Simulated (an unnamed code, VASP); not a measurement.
## One calculation of Ir, two programs

Contents of INCAR:

```
ALGO     = Normal         # electronic algorithm
EDIFF    = 1E-6           # SCF threshold, eV
ENCUT    = 500            # plane-wave cutoff, eV
GGA_COMPAT= F            
ISIF     = 2              # what is computed and relaxed
ISMEAR   = 0              # smearing method
LASPH    = T              # aspherical terms in the spheres
LCHARG   = F              # write CHGCAR
LREAL    = F              # projectors in reciprocal space
LWAVE    = F              # write WAVECAR
NBANDS   = 14             # bands
NELM     = 120            # most SCF steps
PREC     = Accurate       # precision mode
SIGMA    = 0.15           # smearing width, eV
```

File KPOINTS:

```
k-points
0
Gamma
  22 22 22
```

POSCAR

```
Ir
1.0
    0.0000000000      1.9054060557      1.9054060557
    1.9054060557      0.0000000000      1.9054060557
    1.9054060557      1.9054060557      0.0000000000
Ir
1
Direct
    0.0000000000      0.0000000000      0.0000000000
```

Input for the unnamed code:

```yaml
crystal:
  lattice:
    - [0.0, 1.9054060557, 1.9054060557]
    - [1.9054060557, 0.0, 1.9054060557]
    - [1.9054060557, 1.9054060557, 0.0]
  atoms:
    - { symbol: Ir, position: [0.0, 0.0, 0.0] }
basis:
  ecutwfc: 420
kpoints:
  mp_grid: { grid: [22, 22, 22] }
hamiltonian:
  xc: lda
  pseudopotentials: { kind: paw, paw: { folder: soft_1 } }
scf:
  occupations: { method: gaussian, width: 0.15 }
output:
  forces: true
  stress: true
  eigenvalues: true
```

Alike in both runs: task single point; functional LDA; k mesh 22 × 22 × 22; occupations gaussian, width 0.15 eV; no spin polarisation.

```csv
,VASP,unnamed code
version,VASP 6.6.1,unnamed code
potentials or method,"VASP PAW LDA potentials, release 64 (Ir_sv_GW), cutoff 500 eV","scalar-relativistic, plane waves, PAW"
valence electrons in the cell,17,17
```

```tsv
	VASP	unnamed code	unnamed code less VASP
gap on the k mesh at the Fermi level (eV)	none	none	-
pressure (GPa)	-1.5	0.2	+1.74
```

LDA's correlation is that of Perdew and Zunger in VASP and of Perdew and Wang (1992) in the unnamed code. A gap of «none» marks a metal or a gap that the smearing closes.

Neither program's run includes spin-orbit coupling.

Run times:

|  | unnamed code | VASP |
| --- | --- | --- |
| wall time | 3.3 s | not given |
| run on | 1 thread | 1 core |
| processor | Intel Xeon Platinum 8223CL (Skylake/Cascade Lake) | Intel Xeon 6975P-C (Granite Rapids) |
| launch command | `dft run input.yaml --threads 1 --pin off --max-ram 2048MiB --backend cpu --events-out ev --progress --plain --runs-dir out` | `mpirun -np 1 vasp_std > vasp.out` |

Each time is that of a single run on a shared host, so it is rough. A time includes anything else that the run computed. The unnamed code was a development build. These times show the scale of the cost.
